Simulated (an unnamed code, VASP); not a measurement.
C: VASP beside the unnamed code

```
C
1.0
     1.39167    2.44487   -3.33730
     1.39167   -2.44487   -3.33730
    -2.84293    0.00000   -3.31411
C
8
Direct
  0.90128 0.43195 0.66662
  0.41662 0.91662 0.66662
  0.91662 0.91662 0.16662
  0.41662 0.41662 0.16662
  0.08338 0.58338 0.33338
  0.58338 0.08338 0.33338
  0.08338 0.08338 0.83338
  0.58338 0.58338 0.83338
```

Alike in both runs: task single point; functional LDA; k mesh 8 × 8 × 8; occupations gaussian, width 0.05 eV; no spin polarisation.

```csv
,VASP,unnamed code
version,VASP 6.6.1,unnamed code
potentials or method,"VASP PAW LDA potentials, release 64 (C)","scalar-relativistic, plane waves, PAW"
plane-wave cutoff (eV),520,420
valence electrons in the cell,32,32
```

The unnamed code gave:

```
gap on the k mesh at the Fermi level (eV)                     : 0.26
least direct gap on the mesh (eV)                             : 0.26
pressure (GPa)                                                : 0.7
traceless stress, the component that is largest in VASP (GPa) : 2.38
rms of the force components (eV/Å)                            : 1.181
```

Problem. Estimate VASP's values.

Solution. gap on the k mesh at the Fermi level (eV): 0.26; least direct gap on the mesh (eV): 0.26; pressure (GPa): 1.5; traceless stress, the component that is largest in VASP (GPa): 2.40; rms of the force components (eV/Å): 1.179.

LDA's correlation is that of Perdew and Zunger in VASP and of Perdew and Wang (1992) in the unnamed code. Atom by atom the forces differ by 0.003 eV/Å (rms over components).

How long it took:

- unnamed code: 14 s of wall time on 1 thread of a virtual AMD Turin (Zen 5), started by `dft run input.yaml --threads 1 --pin off --max-ram 2560MiB --backend cpu --events-out ev --progress --plain --runs-dir out`.

Each time is that of a single run on a host shared with other jobs, which can slow it. A time includes anything else that the run computed. The unnamed code was a development build. These times show the scale of the cost.
